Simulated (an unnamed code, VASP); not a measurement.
**Na2C3: VASP beside the unnamed code**

The input INCAR:

```
SYSTEM = Na2C3
PREC = Accurate
ENCUT = 600
EDIFF = 1E-7
ISMEAR = 0
SIGMA = 0.1
LREAL = .FALSE.
LASPH = .TRUE.
NELM = 80
ALGO = Normal
ISIF = 3
LWAVE = .FALSE.
LCHARG = .FALSE.
GGA = PE
IBRION = 2
NSW = 100
EDIFFG = -0.01
```

File KPOINTS:

```
Automatic mesh
0
G
  12 12 12
  0 0 0
```

The input POSCAR:

```
Na2C3
1.0
    1.6395759508      0.9466096165      8.5359487110
   -1.6395759508      0.9466096165      8.5359487110
    0.0000000000     -1.8932192331      8.5359487110
Na C
2 3
Direct
    0.9327927042      0.9327927042      0.9327927042
    0.0672072958      0.0672072958      0.0672072958
    0.0000000000      0.0000000000      0.5000000000
    0.5000000000      0.0000000000      0.0000000000
    0.0000000000      0.5000000000      0.0000000000
```

Input for the unnamed code:

```yaml
crystal:
  lattice:
    - [1.6395759508, 0.9466096165, 8.535948711]
    - [-1.6395759508, 0.9466096165, 8.535948711]
    - [0.0, -1.8932192331, 8.535948711]
  atoms:
    - { symbol: Na, position: [0.9327927042, 0.9327927042, 0.9327927042] }
    - { symbol: Na, position: [0.0672072958, 0.0672072958, 0.0672072958] }
    - { symbol: C, position: [0.0, 0.0, 0.5] }
    - { symbol: C, position: [0.5, 0.0, 0.0] }
    - { symbol: C, position: [0.0, 0.5, 0.0] }
basis:
  ecutwfc: 420
kpoints:
  mp_grid: { grid: [12, 12, 12] }
hamiltonian:
  xc: pbe
scf:
  occupations: { method: gaussian, width: 0.1 }
output:
  forces: true
  stress: true
  eigenvalues: true
relax:
  adjacent_minimum: "off"
  f_tol: 0.01
  max_steps: 80
  cell: { stress_tol: 0.05 }
```

Alike in both runs: task relaxation of cell and atoms; functional PBE; k mesh 12 × 12 × 12; occupations gaussian, width 0.1 eV; no spin polarisation.

```csv
,VASP,unnamed code
version,VASP 6.6.1,unnamed code
potentials or method,"VASP PAW PBE potentials, release 64 (Na_pv, C)","scalar-relativistic, plane waves, PAW"
plane-wave cutoff (eV),600,420
valence electrons in the cell,26,30
```

```tsv
	VASP	unnamed code	unnamed code less VASP
gap on the k mesh at the Fermi level, each at its own relaxed structure (eV)	none	none	-
relaxed volume (Å³/atom)	15.26	15.32	+0.060
relaxed length of the cell vector where the two differ most in proportion (Å)	8.527	8.562	+0.0349
```

A gap of «none» marks a metal or a gap that the smearing closes. VASP's potentials hold 26 valence electrons a cell and the unnamed code's 30, so a difference there can come from the potentials and not from the codes.

Time and hardware:

|  | VASP | unnamed code |
| --- | --- | --- |
| wall time | not given | 219 s |
| run on | 1 core | 1 thread |
| processor | Intel Xeon 6975P-C (Granite Rapids) | Intel Xeon at 2.5 GHz (Skylake/Cascade Lake) |
| launch command | `mpirun -np 1 vasp_std > vasp.out` | `dft run input.yaml --threads 1 --pin off --max-ram 2560MiB --backend cpu --events-out ev --progress --plain --runs-dir out` |

Each run was timed once on a host shared with other jobs, which can slow it. The unnamed code's time covers its whole relaxation, of 9 steps. The unnamed code was a development build.
